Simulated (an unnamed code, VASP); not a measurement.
## MgO: VASP beside the unnamed code

```xyz
2
Lattice="0.0000 2.0796 2.0796 2.0796 0.0000 2.0796 2.0796 2.0796 0.0000" Properties=species:S:1:pos:R:3 pbc="T T T"
Mg    0.0000    0.0000    0.0000
O     2.0796    2.0796    2.0796
```

Alike in both runs: task single point; functional LDA; k mesh 10 × 10 × 10; no spin polarisation.

|  | VASP | unnamed code |
| --- | --- | --- |
| version | VASP 6.6.1 | unnamed code |
| potentials or method | VASP PAW LDA potentials, release 64 (Mg_sv, O) | scalar-relativistic, plane waves, PAW |
| plane-wave cutoff (eV) | 840 | 420 |
| occupations | gaussian, width 0.01 eV | fixed |
| valence electrons in the cell | 16 | 16 |

|  | VASP | unnamed code | unnamed code less VASP |
| --- | --- | --- | --- |
| gap on the k mesh at the Fermi level (eV) | 5.05 | 5.04 | -0.011 |
| pressure (GPa) | 0.6 | 0.0 | -0.63 |

LDA's correlation is that of Perdew and Zunger in VASP and of Perdew and Wang (1992) in the unnamed code.

How long it took:

- unnamed code: 1.7 s of wall time on 1 thread of an Intel Xeon at 2.5 GHz (Skylake/Cascade Lake), started by `dft run input.yaml --threads 1 --pin off --max-ram 3072MiB --backend cpu --events-out ev --progress --plain --runs-dir out`.

Each run was timed once on a shared host, so it is rough. A time includes anything else that the run computed. The unnamed code was a development build. These times show the scale of the cost.
